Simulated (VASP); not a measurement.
ZnO: single point with PBE+D3(BJ)

System: ZnO, a slab with vacuum.

```
Zn O
1.0
     3.31700    0.00000    0.00000
    -1.65850    2.87261    0.00000
     0.00000    0.00000   28.00000
Zn O
1 1
Direct
  0.33333 0.66667 0.51275
  0.66667 0.33333 0.48725
```

- Program: VASP 6.6.1
- Task: single point
- Functional: PBE
- Dispersion: D3(BJ)
- Potentials or basis: VASP PAW PBE potentials, release 64 (Zn, O)
- Cutoff: 520 eV
- k mesh: 9 × 9 × 1
- Occupations: gaussian, width 0.02 eV
- Spin: no spin polarisation

```yaml
Largest_force: 2.760 eV/Å
Band_gap_on_the_k_mesh: 1.10 eV
Dispersion_energy_per_atom: -0.078 eV
```

Forces in eV/Å, atoms in the order of the input:
```
Zn   0.000  0.000 -2.760
O    0.000  0.000  2.760
```

Levels at points of the mesh, in eV from the valence-band top:
| k point | band 6 | band 7 | band 8 | band 9 | band 10 | band 11 | band 12 | band 13 |
| --- | --- | --- | --- | --- | --- | --- | --- | --- |
| (0.00, 0.00, 0.00) | -4.82 | -2.61 | 0.00 | 0.00 | 1.10 | 3.71 | 4.20 | 5.09 |

It took 2.5 min on 1 thread of Intel Xeon 8481C, on a shared host, peak memory 0.39 GiB.
